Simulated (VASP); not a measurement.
Wanted: the native input for a VASP 6.6.1 run.

- Task: single point
- Functional: PBE
- Potentials or basis: VASP PAW PBE potentials, release 64 (Au)
- Cutoff: 400 eV
- k mesh: 10 × 10 × 10
- Occupations: gaussian, width 0.1 eV
- Spin: no spin polarisation
- Dipole correction: no
- Further INCAR settings: ALGO = Normal; EDIFF = 1e-06; NBANDS = 24

The structure of Au lies in POSCAR:

```
Au
1.0
    3.9812555400      0.0000000000      0.0000000000
    0.0000000000      3.9812555400      0.0000000000
   -1.9906277700     -1.9906277700      4.0820992900
Au
3
Direct
    0.2500000000      0.7500000000      0.5000000000
    0.7500000000      0.2500000000      0.5000000000
    0.5000000000      0.5000000000      0.0000000000
```

These files were run (other wordings do the same):

INCAR

```
ALGO = Normal ; EDIFF = 1E-6
ENCUT = 400 ; GGA = PE
GGA_COMPAT = F ; ISIF = 2
ISMEAR = 0 ; LASPH = T
LCHARG = F ; LREAL = F
LWAVE = F ; NBANDS = 24
NELM = 120 ; PREC = Accurate
SIGMA = 0.1
```

KPOINTS

```
k-points
0
Gamma
  10 10 10
```

Potentials or basis: VASP PAW PBE potentials, release 64 (Au).

Command:

```sh
$ cat potpaw_PBE.64/Au/POTCAR > POTCAR
$ mpirun -np 1 vasp_std > vasp.out
```

Results of the run:

```
Pressure               : -1.3 GPa
Band gap on the k mesh : zero (an odd number of electrons rules out a gap without spin polarisation)
```

Caveat: spin-orbit coupling is left out, which moves the levels of the heavy elements.

Run time: 55 s on 1 thread of AMD EPYC 7R13 Processor (Zen 3), on a shared host, peak memory 0.19 GiB.
